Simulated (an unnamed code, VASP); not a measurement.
# Bi in VASP and in the unnamed code

File INCAR:

```
SYSTEM = Bi
PREC = Accurate
ENCUT = 520
EDIFF = 1E-6
ISMEAR = -1
SIGMA = 0.05
LREAL = .False.
LASPH = .True.
NELM = 80
ALGO = Fast
ISIF = 2
LWAVE = .False.
LCHARG = .True.
GGA = CA
LELF = .True.
LVHAR = .True.
NBANDS = 38
```

Contents of KPOINTS:

```
Automatic mesh
0
Gamma
  7 7 7
  0 0 0
```

POSCAR

```
Bi
1.0
   -4.4198830196      4.4198830196      2.0517682803
    4.4198830196     -4.4198830196      2.0517682803
    4.4198830196      4.4198830196     -2.0517682803
Bi
4
Direct
    0.1456555000      0.3543445000      0.5000000000
    0.8543445000      0.6456555000      0.5000000000
    0.6456555000      0.1456555000      0.7913110000
    0.3543445000      0.8543445000      0.2086890000
```

input.yaml

```yaml
crystal:
  lattice:
    - [-4.4198830196, 4.4198830196, 2.0517682803]
    - [4.4198830196, -4.4198830196, 2.0517682803]
    - [4.4198830196, 4.4198830196, -2.0517682803]
  atoms:
    - { symbol: Bi, position: [0.1456555, 0.3543445, 0.5] }
    - { symbol: Bi, position: [0.8543445, 0.6456555, 0.5] }
    - { symbol: Bi, position: [0.6456555, 0.1456555, 0.791311] }
    - { symbol: Bi, position: [0.3543445, 0.8543445, 0.208689] }
hamiltonian:
  xc: lda
  pseudopotentials: { kind: paw }
kpoints:
  mp_grid: { grid: [7, 7, 7] }
scf:
  occupations: { method: fermi_dirac, width: 0.05 }
output:
  forces: true
  stress: true
  eigenvalues: true
```

Alike in both runs: task single point; functional LDA; k mesh 7 × 7 × 7; occupations fermi-dirac, width 0.05 eV; no spin polarisation.

```csv
,VASP,unnamed code
version,VASP 6.6.1,unnamed code
potentials or method,"VASP PAW LDA potentials, release 64 (Bi_d)",unnamed-code PAW
plane-wave cutoff (eV),520,420
valence electrons in the cell,60,60
```

The unnamed code gave:

| Item | Value |
| --- | --- |
| gap on the k mesh at the Fermi level (eV) | none |
| pressure (GPa) | -2.1 |
| traceless stress, the component that is largest in VASP (GPa) | -0.24 |
| rms of the force components (eV/Å) | 0.056 |

Q: Which values does VASP return?

A: gap on the k mesh at the Fermi level (eV): none; pressure (GPa): -2.1; traceless stress, the component that is largest in VASP (GPa): -0.20; rms of the force components (eV/Å): 0.049.

LDA's correlation is that of Perdew and Zunger in VASP and of Perdew and Wang (1992) in the unnamed code. Atom by atom the forces differ by 0.006 eV/Å (rms over components). A gap of «none» marks a metal or a gap that the smearing closes.

Neither program's run includes spin-orbit coupling.

Time and hardware:

- unnamed code: 3.7 s of wall time on 2 threads of an Intel Xeon Platinum 8488C (Sapphire Rapids), started by `dft run input.yaml --threads 2 --pin off --max-ram 5632MiB --backend cpu --events-out ev --progress --plain --runs-dir out`.

Each run was timed once on a host shared with other jobs, which can slow it. A run may also have computed things that aren't shown. The unnamed code was a development build.
